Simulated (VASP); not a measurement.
# BiS7 (P6/mmm) in VASP: single point with PBE

Aim: the single point of BiS7 with PBE.

Everything below comes from runs of VASP 6.6.1. Logs are shortened: lines on timing, memory, paths and dates and some standing lists are left out, and cuts for length are marked.

### 1 The cell of the first run

The structure is hexagonal, space group P6/mmm (No. 191). Conventional cell: a = 5.665 Å, b = 5.665 Å, c = 5.550 Å, α = 90.00°, β = 90.00°, γ = 120.00°. Within 3.7 Å of Bi (site symmetry 6/mmm) lie 8 S at 2.78 to 2.83 Å. S (site symmetry mmm) has 6 S at 2.78 to 2.83 Å and 2 Bi at 2.83 Å within 3.7 Å. Within 3.7 Å of S (site symmetry mmm) lie 8 S at 2.78 to 2.83 Å. Within 3.7 Å of S (site symmetry 6/mmm) lie 2 Bi at 2.78 Å and 6 S at 2.83 Å.

The cell was generated, and may not be a known phase.

### 2 Single point, PBE

Input file INCAR:

```
PREC = Accurate
ENCUT = 500
EDIFF = 1E-6
ISMEAR = 0
SIGMA = 0.2
LREAL = False
LASPH = True
NELM = 120
ALGO = Normal
ISIF = 2
LWAVE = False
LCHARG = False
GGA = PE
NBANDS = 38
GGA_COMPAT = False
```

Input file KPOINTS:

```
regular mesh
0
Gamma
  3 3 2
```

Input file POSCAR:

```
BiS7
1.0
    5.6650397558      0.0000000000      0.0000000000
   -2.8325198779      4.9060683419      0.0000000000
    0.0000000000      0.0000000000      5.5503217318
Bi S
1 7
Direct
    0.0000000000      0.0000000000      0.0000000000
    0.5000000000      0.0000000000      0.0000000000
    0.0000000000      0.5000000000      0.0000000000
    0.5000000000      0.5000000000      0.0000000000
    0.5000000000      0.0000000000      0.5000000000
    0.0000000000      0.5000000000      0.5000000000
    0.5000000000      0.5000000000      0.5000000000
    0.0000000000      0.0000000000      0.5000000000
```

Potentials or basis: VASP PAW PBE potentials, release 64 (Bi_d, S).

Command:

```
$ cat potpaw_PBE.64/Bi_d/POTCAR potpaw_PBE.64/S/POTCAR > POTCAR
$ mpirun -np 1 vasp_std > vasp.out
```

OUTCAR:

```text
PREC = Accurate
   ENCUT = 500
   EDIFF = 1E-6
   ISMEAR = 0
   LREAL = False
   LASPH = True
   NELM = 120
   ISIF = 2
   GGA = PE

 ion  position               nearest neighbor table
   1  0.000  0.000  0.000-   8 2.78   8 2.78   3 2.83   4 2.83   3 2.83   4 2.83   2 2.83   2 2.83

   2  0.500  0.000  0.000-   5 2.78   5 2.78   1 2.83   1 2.83
   3  0.000  0.500  0.000-   6 2.78   6 2.78   1 2.83   1 2.83
   4  0.500  0.500  0.000-   7 2.78   7 2.78   1 2.83   1 2.83
   5  0.500  0.000  0.500-   2 2.78   2 2.78
   6  0.000  0.500  0.500-   3 2.78   3 2.78
   7  0.500  0.500  0.500-   4 2.78   4 2.78
   8  0.000  0.000  0.500-   1 2.78   1 2.78

  LATTYP: Found a hexagonal cell.
 ALAT       =     5.6650397558
 C/A-ratio  =     0.9797498290

  Lattice vectors:

 A1 = (   5.6650397558,   0.0000000000,   0.0000000000)
 A2 = (  -2.8325198779,   4.9060683419,   0.0000000000)
 A3 = (   0.0000000000,   0.0000000000,   5.5503217318)

Analysis of symmetry for initial positions (statically):
=====================================================================
 Subroutine PRICEL returns:
 Original cell was already a primitive cell.

 Routine SETGRP: Setting up the symmetry group for a
 hexagonal supercell.

 Subroutine GETGRP returns: Found 24 space group operations
 (whereof 24 operations were pure point group operations)
 out of a pool of 24 trial point group operations.

The static configuration has the point symmetry D_6h.

Analysis of symmetry for dynamics (positions and initial velocities):
=====================================================================
 Subroutine PRICEL returns:
 Original cell was already a primitive cell.

 Routine SETGRP: Setting up the symmetry group for a
 hexagonal supercell.

 Subroutine GETGRP returns: Found 24 space group operations
 (whereof 24 operations were pure point group operations)
 out of a pool of 24 trial point group operations.

The dynamic configuration has the point symmetry D_6h.

 Subroutine INISYM returns: Found 24 space group operations
 (whereof 24 operations are pure point group operations),
 and found     1 'primitive' translations

----------------------------------------------------------------------------------------

                                     Primitive cell

  volume of cell :     154.2605

  direct lattice vectors                    reciprocal lattice vectors
     5.665039756  0.000000000  0.000000000     0.176521268  0.101914602  0.000000000
    -2.832519878  4.906068342  0.000000000     0.000000000  0.203829203  0.000000000
     0.000000000  0.000000000  5.550321732     0.000000000  0.000000000  0.180169736

  length of vectors
     5.665039756  5.665039756  5.550321732     0.203829203  0.203829203  0.180169736

  position of ions in fractional coordinates (direct lattice)
     0.000000000  0.000000000  0.000000000
     0.500000000  0.000000000  0.000000000
     1.000000000  0.500000000  0.000000000
     0.500000000  0.500000000  0.000000000
     0.500000000  0.000000000  0.500000000
     1.000000000  0.500000000  0.500000000
     0.500000000  0.500000000  0.500000000
     0.000000000  0.000000000  0.500000000

  ion indices of the primitive-cell ions
   primitive index   ion index
                 1           1
                 2           2
                 3           3
                 4           4
                 5           5
                 6           6
                 7           7
                 8           8

----------------------------------------------------------------------------------------

 KPOINTS: regular mesh

Automatic generation of k-mesh.
 Grid dimensions read from file:
 generate k-points for:    3    3    2

 Generating k-lattice:

  Cartesian coordinates                     Fractional coordinates (reciprocal lattice)
     0.058840423  0.033971534  0.000000000     0.333333333 -0.000000000  0.000000000
     0.000000000  0.067943068  0.000000000     0.000000000  0.333333333  0.000000000
     0.000000000  0.000000000  0.090084868     0.000000000  0.000000000  0.500000000

  Length of vectors
     0.067943068  0.067943068  0.090084868

  Shift w.r.t. Gamma in fractional coordinates (k-lattice)
     0.000000000  0.000000000  0.000000000

 Subroutine IBZKPT returns following result:
 ===========================================

 Found      6 irreducible k-points:

 Following reciprocal coordinates:
            Coordinates               Weight
  0.000000  0.000000  0.000000      1.000000
  0.333333  0.000000  0.000000      6.000000
  0.333333  0.333333  0.000000      2.000000
  0.000000  0.000000  0.500000      1.000000
  0.333333  0.000000  0.500000      6.000000
  0.333333  0.333333  0.500000      2.000000
   k-points           NKPTS =      6   k-points in BZ     NKDIM =      6   number of bands    NBANDS=     38
   number of dos      NEDOS =    301   number of ions     NIONS =      8
   total plane-waves  NPLWV =  70560
   dimension x,y,z NGX =    42 NGY =   42 NGZ =   40
   dimension x,y,z NGXF=    84 NGYF=   84 NGZF=   80
   ions per type =               1   7
   NGX,Y,Z   is equivalent  to a cutoff of  12.33, 12.33, 11.98 a.u.
   NGXF,Y,Z  is equivalent  to a cutoff of  24.65, 24.65, 23.96 a.u.
 SYSTEM =  unknown system
   PREC   = accura    normal or accurate (medium, high low for compatibility)
   ISTART =      0    job   : 0-new  1-cont  2-samecut
   ICHARG =      2    charge: 1-file 2-atom 10-const
   ISPIN  =      1    spin polarized calculation?
   LNONCOLLINEAR =      F non collinear calculations
   LSORBIT =      F    spin-orbit coupling
   LASPH  =      T    aspherical Exc in radial PAW
   ENCUT  =  500.0 eV  36.75 Ry    6.06 a.u.  10.33 10.33 10.12*2*pi/ulx,y,z
   NELM   =    120;   NELMIN=  2; NELMDL= -5     # of ELM steps
   EDIFF  = 0.1E-05   stopping-criterion for ELM
   LREAL  =      F    real-space projection
   EDIFFG = 0.1E-04   stopping-criterion for IOM
   NSW    =      0    number of steps for IOM
   IBRION =     -1    ionic relax: 0-MD 1-quasi-New 2-CG
   NFREE  =      0    steps in history (QN), initial steepest desc. (CG)
   ISIF   =      2    stress and relaxation
   ISYM   =      2    0-nonsym 1-usesym 2-fastsym
   POTIM  = 0.5000    time-step for ionic-motion
   TEBEG  =    0.0;   TEEND  =   0.0 temperature during run
   PSTRESS=    0.0 pullay stress
   NELECT =      57.0000    total number of electrons
   NUPDOWN=      -1.0000    fix difference up-down
   EMIN   =  10.00;   EMAX   =-10.00  energy-range for DOS
   EFERMI =   0.00;   METHOD = LEGACY
   ISMEAR =     0;   SIGMA  =   0.20  broadening in eV -4-tet -1-fermi 0-gaus
   EFERMI_NEDOS =   21; number of points for ismear=-14 and -15
   IALGO  =     38    algorithm
   IMIX   =      4    mixing-type and parameters
     AMIX     =   0.40;   BMIX     =  1.00
     AMIX_MAG =   1.60;   BMIX_MAG =  1.00
  volume/ion in A,a.u.               =      19.28       130.13
  Fermi-wavevector in a.u.,A,eV,Ry     =   1.174757  2.219970 18.776789  1.380055
  Thomas-Fermi vector in A             =   2.311149
   LORBIT       =      0    0 simple, 1 ext, 2 COOP (PROOUT), +10 PAW based schemes
   GGA     = PE    functional components
   LHFCALC =     F    Hartree Fock is set to
   AEXX    =    0.0000 exact exchange contribution
   IVDW    =     0    specifies the selected vdW correction
   LEPSILON=     F    determine dielectric tensor
   LRPA    =     F    only Hartree local field effects (RPA)
 non-spin polarized calculation
 Gauss-broadening in eV      SIGMA  =   0.20
  energy-cutoff  :      500.00
  volume of cell :      154.26
 maximum number of plane-waves:      3916
 NGX is ok and might be reduce to    42

 number of electron      57.0000010 magnetization

 Free energy of the ion-electron system (eV)
  ---------------------------------------------------
  ext. energy  EPLUGINS =         0.00000000
  ---------------------------------------------------
  free energy    TOTEN  =       -27.44954367 eV

  energy without entropy =      -27.35288756  energy(sigma->0) =      -27.40121562

 E-fermi :   6.3939     XC(G=0): -10.4530

 val. band max:        6.3824821164   @ k =   0.3333   0.3333   0.0000
 cond. band min:       6.4882264205   @ k =   0.3333   0.3333   0.5000
 fundamental gap:      0.1057443041
 Fermi energy:         6.3938504658

 k-point     1 :       0.0000    0.0000    0.0000
  band No.  band energies     occupation
      1     -17.0539      2.00000
      2     -16.9882      2.00000
      3     -16.9882      2.00000
      4     -16.9369      2.00000
      5     -16.9369      2.00000
      6      -9.2594      2.00000
[... 30 lines left out ...]
     37      10.4955      0.00000
     38      12.0736      0.00000

 k-point     2 :       0.3333    0.0000    0.0000
  band No.  band energies     occupation
      1     -17.0518      2.00000
      2     -16.9885      2.00000
      3     -16.9883      2.00000
      4     -16.9361      2.00000
      5     -16.9329      2.00000
      6      -8.6956      2.00000
[... 30 lines left out ...]
     37      11.0851      0.00000
     38      11.5361      0.00000

 k-point     3 :       0.3333    0.3333    0.0000
  band No.  band energies     occupation
      1     -17.0507      2.00000
      2     -16.9885      2.00000
      3     -16.9885      2.00000
      4     -16.9333      2.00000
      5     -16.9333      2.00000
      6      -7.7117      2.00000
[... 30 lines left out ...]
     37      11.0519      0.00000
     38      12.1146      0.00000

 k-point     4 :       0.0000    0.0000    0.5000
  band No.  band energies     occupation
      1     -17.0469      2.00000
      2     -16.9886      2.00000
      3     -16.9886      2.00000
      4     -16.9368      2.00000
      5     -16.9368      2.00000
      6      -8.4089      2.00000
[... 30 lines left out ...]
     37      11.5120      0.00000
     38      13.5500      0.00000

 k-point     5 :       0.3333    0.0000    0.5000
  band No.  band energies     occupation
      1     -17.0447      2.00000
      2     -16.9890      2.00000
      3     -16.9887      2.00000
      4     -16.9360      2.00000
      5     -16.9328      2.00000
      6      -7.8831      2.00000
[... 30 lines left out ...]
     37      10.8960      0.00000
     38      14.2980      0.00000

 k-point     6 :       0.3333    0.3333    0.5000
  band No.  band energies     occupation
      1     -17.0436      2.00000
      2     -16.9889      2.00000
      3     -16.9889      2.00000
      4     -16.9333      2.00000
      5     -16.9333      2.00000
      6      -7.0385      2.00000
[... 30 lines left out ...]
     37       8.5178      0.00000
     38      15.1148      0.00000

------------------------ aborting loop because EDIFF is reached ----------------------------------------

  FORCE on cell =-STRESS in cart. coord.  units (eV):
  Direction    XX          YY          ZZ          XY          YZ          ZX
  --------------------------------------------------------------------------------------
  -------------------------------------------------------------------------------------
  Total       -0.2201762     -0.2201762     -0.1936436      0.0000000      0.0000000      0.0000000
  in kB       -2.2867901     -2.2867901     -2.0112170      0.0000000      0.0000000      0.0000000
  external PRESSURE =      -2.1949324 kB  Pullay stress =       0.0000000 kB

 VOLUME and BASIS-vectors are now :
 -----------------------------------------------------------------------------
  energy-cutoff  :      500.00
  volume of cell :      154.26
      direct lattice vectors                 reciprocal lattice vectors
     5.665039756  0.000000000  0.000000000     0.176521268  0.101914602  0.000000000
    -2.832519878  4.906068342  0.000000000     0.000000000  0.203829203  0.000000000
     0.000000000  0.000000000  5.550321732     0.000000000  0.000000000  0.180169736

 POSITION                                       TOTAL-FORCE (eV/Angst)
 -----------------------------------------------------------------------------------
      0.00000      0.00000      0.00000        -0.000000      0.000000      0.000000
      2.83252      0.00000      0.00000        -0.000000      0.000000      0.000000
     -1.41626      2.45303      0.00000         0.000000      0.000000      0.000000
      1.41626      2.45303      0.00000         0.000000      0.000000      0.000000
      2.83252      0.00000      2.77516         0.000000      0.000000      0.000000
     -1.41626      2.45303      2.77516         0.000000      0.000000      0.000000
      1.41626      2.45303      2.77516        -0.000000      0.000000      0.000000
      0.00000      0.00000      2.77516        -0.000000      0.000000      0.000000
 -----------------------------------------------------------------------------------
    total drift:                                0.000000      0.000000     -0.000000

  FREE ENERGIE OF THE ION-ELECTRON SYSTEM (eV)
  ---------------------------------------------------
  free  energy   TOTEN  =       -27.4495436747 eV

  energy  without entropy=      -27.3528875553  energy(sigma->0) =      -27.40121562
```

Run time: 37 s. Hardware: 1 thread of Intel Xeon (Emerald Rapids), shared host; peak memory 0.24 GiB.

What came out:

```yaml
Free_energy: -27.4495 eV
Pressure: -0.2 GPa
Band_gap_on_the_k_mesh: zero (an odd number of electrons rules out a gap without spin polarisation)
```

Caveat: the k points lie up to 0.57 Å⁻¹ apart, too coarse for converged energies and pressures of a metal; spin-orbit coupling is left out, which moves the levels of the heavy elements; an odd number of electrons without spin polarisation forces a metal; a magnetic or distorted state may lie lower.

The gap in the log of VASP goes by the Fermi energy; the results here count the filled bands.